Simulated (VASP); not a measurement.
# Ta in VASP: single point with PBE

Aim: the single point of Ta with PBE.

Everything below comes from runs of VASP 6.6.1. Logs are shortened: lines on timing, memory, paths and dates and some standing lists are left out, and cuts for length are marked.

### Step 1. The cell of the first run

The cell holds a slab with vacuum, 4 atoms: a = 3.416 Å, b = 3.416 Å, c = 26.448 Å, α = 90.00°, β = 90.00°, γ = 90.00°.

### Step 2. Single point, PBE

Input file INCAR:

```
  PREC = Accurate
  ENCUT = 400
  EDIFF = 1E-6
  ISMEAR = 1
  SIGMA = 0.1
  LREAL = False
  LASPH = True
  NELM = 120
  ALGO = Normal
  ISIF = 2
  LWAVE = False
  LCHARG = True
  LDIPOL = True
  IDIPOL = 3
  DIPOL = 0.5 0.5 0.674
  GGA = PE
  LELF = True
  LVHAR = True
  LVACPOTAV = True
  NBANDS = 30
  GGA_COMPAT = False
  NELMDL = -8
```

Input file KPOINTS:

```
Automatic mesh
0
Gamma
  16 16 1
```

Input file POSCAR:

```
Ta
1.0
    3.4158420864      0.0000000000      0.0000000000
    0.0000000000      3.4158420864      0.0000000000
    0.0000000000      0.0000000000     26.4483430239
Ta
4
Direct
    0.0000000000      0.0000000000      0.5886537382
    0.5000000000      0.5000000000      0.6424273856
    1.0000000000      0.0000000000      0.7059446859
    0.5000000000      0.5000000000      0.7575584295
```

Potentials or basis: VASP PAW PBE potentials, release 64 (Ta_pv).

The run is started by

```console
cat potpaw_PBE.64/Ta_pv/POTCAR > POTCAR
mpirun -np 1 vasp_std > vasp.out
```

OUTCAR:

```text
PREC = Accurate
   ENCUT = 400
   EDIFF = 1E-6
   ISMEAR = 1
   LREAL = False
   LASPH = True
   NELM = 120
   ISIF = 2
   GGA = PE
   NELMDL = -8

 ion  position               nearest neighbor table
   1  0.000  0.000  0.589-   2 2.80   2 2.80   2 2.80   2 2.80   3 3.10
   2  0.500  0.500  0.642-   1 2.80   1 2.80   1 2.80   1 2.80   3 2.94   3 2.94   3 2.94   3 2.94
                             4 3.05
   3  0.000  0.000  0.706-   4 2.77   4 2.77   4 2.77   4 2.77   2 2.94   2 2.94   2 2.94   2 2.94
                             1 3.10
   4  0.500  0.500  0.758-   3 2.77   3 2.77   3 2.77   3 2.77   2 3.05

  LATTYP: Found a simple tetragonal cell.
 ALAT       =     3.4158420864
 C/A-ratio  =     7.7428471091

  Lattice vectors:

 A1 = (   3.4158420864,   0.0000000000,   0.0000000000)
 A2 = (   0.0000000000,   3.4158420864,   0.0000000000)
 A3 = (   0.0000000000,   0.0000000000,  26.4483430239)

Analysis of symmetry for initial positions (statically):
=====================================================================
 Subroutine PRICEL returns:
 Original cell was already a primitive cell.

 Routine SETGRP: Setting up the symmetry group for a
 simple tetragonal supercell.

 Subroutine GETGRP returns: Found  8 space group operations
 (whereof  8 operations were pure point group operations)
 out of a pool of 16 trial point group operations.

The static configuration has the point symmetry C_4v.

Analysis of symmetry for dynamics (positions and initial velocities):
=====================================================================
 Subroutine PRICEL returns:
 Original cell was already a primitive cell.

 Routine SETGRP: Setting up the symmetry group for a
 simple tetragonal supercell.

 Subroutine GETGRP returns: Found  8 space group operations
 (whereof  8 operations were pure point group operations)
 out of a pool of 16 trial point group operations.

The dynamic configuration has the point symmetry C_4v.

 Subroutine INISYM returns: Found  8 space group operations
 (whereof  8 operations are pure point group operations),
 and found     1 'primitive' translations

----------------------------------------------------------------------------------------

                                     Primitive cell

  volume of cell :     308.5987

  direct lattice vectors                    reciprocal lattice vectors
     3.415842086  0.000000000  0.000000000     0.292753580  0.000000000  0.000000000
     0.000000000  3.415842086  0.000000000     0.000000000  0.292753580  0.000000000
     0.000000000  0.000000000 26.448343024     0.000000000  0.000000000  0.037809552

  length of vectors
     3.415842086  3.415842086 26.448343024     0.292753580  0.292753580  0.037809552

  position of ions in fractional coordinates (direct lattice)
     0.000000000  0.000000000  0.588653738
     0.500000000  0.500000000  0.642427386
     0.000000000  0.000000000  0.705944686
     0.500000000  0.500000000  0.757558430

  ion indices of the primitive-cell ions
   primitive index   ion index
                 1           1
                 2           2
                 3           3
                 4           4

----------------------------------------------------------------------------------------

 KPOINTS: Automatic mesh

Automatic generation of k-mesh.
 Grid dimensions read from file:
 generate k-points for:   16   16    1

 Generating k-lattice:

  Cartesian coordinates                     Fractional coordinates (reciprocal lattice)
     0.018297099  0.000000000  0.000000000     0.062500000  0.000000000  0.000000000
     0.000000000  0.018297099  0.000000000     0.000000000  0.062500000  0.000000000
     0.000000000  0.000000000  0.037809552     0.000000000  0.000000000  1.000000000

  Length of vectors
     0.018297099  0.018297099  0.037809552

  Shift w.r.t. Gamma in fractional coordinates (k-lattice)
     0.000000000  0.000000000  0.000000000

 Subroutine IBZKPT returns following result:
 ===========================================

 Found     45 irreducible k-points:

 Following reciprocal coordinates:
            Coordinates               Weight
  0.000000  0.000000  0.000000      1.000000
  0.062500  0.000000  0.000000      4.000000
  0.125000  0.000000  0.000000      4.000000
  0.187500  0.000000  0.000000      4.000000
  0.250000  0.000000  0.000000      4.000000
  0.312500  0.000000  0.000000      4.000000
[... 16 lines left out ...]
  0.437500  0.125000  0.000000      8.000000
  0.500000  0.125000  0.000000      4.000000
 [... further k-points ...]
   k-points           NKPTS =     45   k-points in BZ     NKDIM =     45   number of bands    NBANDS=     30
   number of dos      NEDOS =    301   number of ions     NIONS =      4
   total plane-waves  NPLWV = 103680
   dimension x,y,z NGX =    24 NGY =   24 NGZ =  180
   dimension x,y,z NGXF=    48 NGYF=   48 NGZF=  360
   ions per type =               4
   NGX,Y,Z   is equivalent  to a cutoff of  11.68, 11.68, 11.31 a.u.
   NGXF,Y,Z  is equivalent  to a cutoff of  23.36, 23.36, 22.63 a.u.
 SYSTEM =  unknown system
   PREC   = accura    normal or accurate (medium, high low for compatibility)
   ISTART =      0    job   : 0-new  1-cont  2-samecut
   ICHARG =      2    charge: 1-file 2-atom 10-const
   ISPIN  =      1    spin polarized calculation?
   LNONCOLLINEAR =      F non collinear calculations
   LSORBIT =      F    spin-orbit coupling
   LASPH  =      T    aspherical Exc in radial PAW
   ENCUT  =  400.0 eV  29.40 Ry    5.42 a.u.   5.57  5.57 43.13*2*pi/ulx,y,z
   NELM   =    120;   NELMIN=  2; NELMDL= -8     # of ELM steps
   EDIFF  = 0.1E-05   stopping-criterion for ELM
   LREAL  =      F    real-space projection
   EDIFFG = 0.1E-04   stopping-criterion for IOM
   NSW    =      0    number of steps for IOM
   IBRION =     -1    ionic relax: 0-MD 1-quasi-New 2-CG
   NFREE  =      0    steps in history (QN), initial steepest desc. (CG)
   ISIF   =      2    stress and relaxation
   ISYM   =      2    0-nonsym 1-usesym 2-fastsym
   POTIM  = 0.5000    time-step for ionic-motion
   TEBEG  =    0.0;   TEEND  =   0.0 temperature during run
   PSTRESS=    0.0 pullay stress
   NELECT =      44.0000    total number of electrons
   NUPDOWN=      -1.0000    fix difference up-down
   EMIN   =  10.00;   EMAX   =-10.00  energy-range for DOS
   EFERMI =   0.00;   METHOD = LEGACY
   ISMEAR =     1;   SIGMA  =   0.10  broadening in eV -4-tet -1-fermi 0-gaus
   EFERMI_NEDOS =   21; number of points for ismear=-14 and -15
   IALGO  =     38    algorithm
   IMIX   =      4    mixing-type and parameters
     AMIX     =   0.40;   BMIX     =  1.00
     AMIX_MAG =   1.60;   BMIX_MAG =  1.00
  volume/ion in A,a.u.               =      77.15       520.63
  Fermi-wavevector in a.u.,A,eV,Ry     =   0.855253  1.616193  9.952076  0.731457
  Thomas-Fermi vector in A             =   1.971974
   LORBIT       =      0    0 simple, 1 ext, 2 COOP (PROOUT), +10 PAW based schemes
   GGA     = PE    functional components
   LHFCALC =     F    Hartree Fock is set to
   AEXX    =    0.0000 exact exchange contribution
   IVDW    =     0    specifies the selected vdW correction
   LEPSILON=     F    determine dielectric tensor
   LRPA    =     F    only Hartree local field effects (RPA)
 non-spin polarized calculation
 Methfessel and Paxton  Order N= 1 SIGMA  =   0.10
  energy-cutoff  :      400.00
  volume of cell :      308.60
 maximum number of plane-waves:      5671
 NGX is ok and might be reduce to    24

 dipolmoment           0.000000      0.000000      0.000419 electrons x Angstroem

 number of electron      44.0000001 magnetization

 dipolmoment           0.000000      0.000000     -0.002725 electrons x Angstroem

 Free energy of the ion-electron system (eV)
  ---------------------------------------------------
  ext. energy  EPLUGINS =         0.00000000
  ---------------------------------------------------
  free energy    TOTEN  =       -43.27066085 eV

  energy without entropy =      -43.26641035  energy(sigma->0) =      -43.26924402

 E-fermi :  -1.3499     XC(G=0):  -3.8490

 val. band max:       -1.3507801620   @ k =   0.0625   0.0000   0.0000
 cond. band min:      -1.3451757342   @ k =   0.0625   0.0000   0.0000
 fundamental gap:      0.0056044278
 Fermi energy:        -1.3499003937

 k-point     1 :       0.0000    0.0000    0.0000
  band No.  band energies     occupation
      1     -36.0954      2.00000
      2     -36.0015      2.00000
      3     -35.9349      2.00000
      4     -35.9349      2.00000
      5     -35.8546      2.00000
      6     -35.8546      2.00000
[... 22 lines left out ...]
     29       0.0899     -0.00000
     30       1.9592      0.00000

 k-point     2 :       0.0625    0.0000    0.0000
  band No.  band energies     occupation
      1     -36.0998      2.00000
      2     -36.0060      2.00000
      3     -35.9383      2.00000
      4     -35.9304      2.00000
      5     -35.8635      2.00000
      6     -35.8506      2.00000
[... 22 lines left out ...]
     29       0.3471     -0.00000
     30       1.8487      0.00000

 k-point     3 :       0.1250    0.0000    0.0000
  band No.  band energies     occupation
      1     -36.1118      2.00000
      2     -36.0199      2.00000
      3     -35.9502      2.00000
      4     -35.9174      2.00000
      5     -35.8835      2.00000
      6     -35.8390      2.00000
[... 22 lines left out ...]
     29       0.8906      0.00000
     30       1.4905      0.00000

 k-point     4 :       0.1875    0.0000    0.0000
  band No.  band energies     occupation
      1     -36.1286      2.00000
      2     -36.0450      2.00000
      3     -35.9691      2.00000
      4     -35.9052      2.00000
      5     -35.8979      2.00000
      6     -35.8206      2.00000
[... 616 lines left out ...]
     29       1.4870      0.00000
     30       2.2095      0.00000

 k-point    23 :       0.4375    0.1250    0.0000
  band No.  band energies     occupation
      1     -36.1742      2.00000
      2     -36.1410      2.00000
      3     -36.0453      2.00000
      4     -35.9962      2.00000
      5     -35.8573      2.00000
      6     -35.7754      2.00000
[... 22 lines left out ...]
     29       1.6748      0.00000
     30       2.1094      0.00000

 k-point    24 :       0.5000    0.1250    0.0000
  band No.  band energies     occupation
      1     -36.1770      2.00000
      2     -36.1469      2.00000
      3     -36.0488      2.00000
      4     -36.0016      2.00000
      5     -35.8534      2.00000
      6     -35.7705      2.00000
[... 22 lines left out ...]
     29       1.8890      0.00000
     30       1.9161      0.00000

 [... further k-points ...]

------------------------ aborting loop because EDIFF is reached ----------------------------------------

  FORCE on cell =-STRESS in cart. coord.  units (eV):
  Direction    XX          YY          ZZ          XY          YZ          ZX
  --------------------------------------------------------------------------------------
  -------------------------------------------------------------------------------------
  Total       -4.7216370     -4.7216370     -0.5290553      0.0000000      0.0000000      0.0000000
  in kB      -24.5137151    -24.5137151     -2.7467403      0.0000000      0.0000000      0.0000000
  external PRESSURE =     -17.2580569 kB  Pullay stress =       0.0000000 kB

 VOLUME and BASIS-vectors are now :
 -----------------------------------------------------------------------------
  energy-cutoff  :      400.00
  volume of cell :      308.60
      direct lattice vectors                 reciprocal lattice vectors
     3.415842086  0.000000000  0.000000000     0.292753580  0.000000000  0.000000000
     0.000000000  3.415842086  0.000000000     0.000000000  0.292753580  0.000000000
     0.000000000  0.000000000 26.448343024     0.000000000  0.000000000  0.037809552

 POSITION                                       TOTAL-FORCE (eV/Angst)
 -----------------------------------------------------------------------------------
      0.00000      0.00000     15.56892         0.000000     -0.000000      0.267476
      1.70792      1.70792     16.99114         0.000000      0.000000     -0.084730
      0.00000      0.00000     18.67107        -0.000000     -0.000000     -0.334175
      1.70792      1.70792     20.03617         0.000000     -0.000000      0.151429
 -----------------------------------------------------------------------------------
    total drift:                                0.000000      0.000000     -0.000079

  FREE ENERGIE OF THE ION-ELECTRON SYSTEM (eV)
  ---------------------------------------------------
  free  energy   TOTEN  =       -43.2706608460 eV

  energy  without entropy=      -43.2664103549  energy(sigma->0) =      -43.26924402

 vacuum level on the upper side and lower side of the slab         2.304         2.346
```

Wall time 8.7 min (1 thread of Intel Xeon 8481C, shared host); peak memory 0.43 GiB.

What came out:

* Free energy: -43.2707 eV
* Largest force: 0.334 eV/Å
* Band gap on the k mesh: zero (bands 22 and 23 overlap by 0.83 eV)

Forces on the atoms (eV/Å):
```
Ta   0.000  0.000  0.267
Ta   0.000  0.000 -0.085
Ta   0.000  0.000 -0.334
Ta   0.000  0.000  0.151
```

Caveat: spin-orbit coupling is left out, which moves the levels of the heavy elements.
